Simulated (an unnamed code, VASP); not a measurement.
W: VASP beside the unnamed code

```
W
1.0
    -1.56897    1.56897    1.56897
     1.56897   -1.56897    1.56897
     1.56897    1.56897   -1.56897
W
1
Direct
  0.00000 0.00000 0.00000
```

Alike in both runs: task relaxation of cell and atoms; functional LDA; k mesh 16 × 16 × 16; occupations gaussian, width 0.1 eV; no spin polarisation.

|  | VASP | unnamed code |
| --- | --- | --- |
| version | VASP 6.6.1 | unnamed code |
| potentials or method | VASP PAW LDA potentials, release 64 (W_sv), cutoff 600 eV | scalar-relativistic, plane waves, PAW |
| valence electrons in the cell | 14 | 14 |

VASP gave:

| Item | Value |
| --- | --- |
| gap on the k mesh at the Fermi level, each at its own relaxed structure (eV) | none |
| relaxed volume (Å³/atom) | 15.49 |
| relaxed cell length with the largest relative difference (Å) | 2.720 |

Question: Estimate the unnamed code's values.

Answer: gap on the k mesh at the Fermi level, each at its own relaxed structure (eV): none; relaxed volume (Å³/atom): 15.40; relaxed cell length with the largest relative difference (Å): 2.715.

LDA's correlation is that of Perdew and Zunger in VASP and of Perdew and Wang (1992) in the unnamed code. A gap of «none» marks a metal or a gap that the smearing closes.

Spin-orbit coupling is off throughout.

Run times:

|  | VASP | unnamed code |
| --- | --- | --- |
| wall time | not given | 1.3 s |
| run on | 1 core | 4 threads |
| processor | Intel Xeon 6975P-C (Granite Rapids) | Intel Xeon 6975P-C (Granite Rapids) |
| launch command | `mpirun -np 1 vasp_std > vasp.out` | `dft run input.yaml --threads 4 --pin off --max-ram 10240MiB --backend cpu --events-out ev --progress --plain --runs-dir out` |

Each run was timed once on a host shared with other jobs, which can slow it. The unnamed code's time covers its whole relaxation, of 4 steps. The unnamed code was a development build.
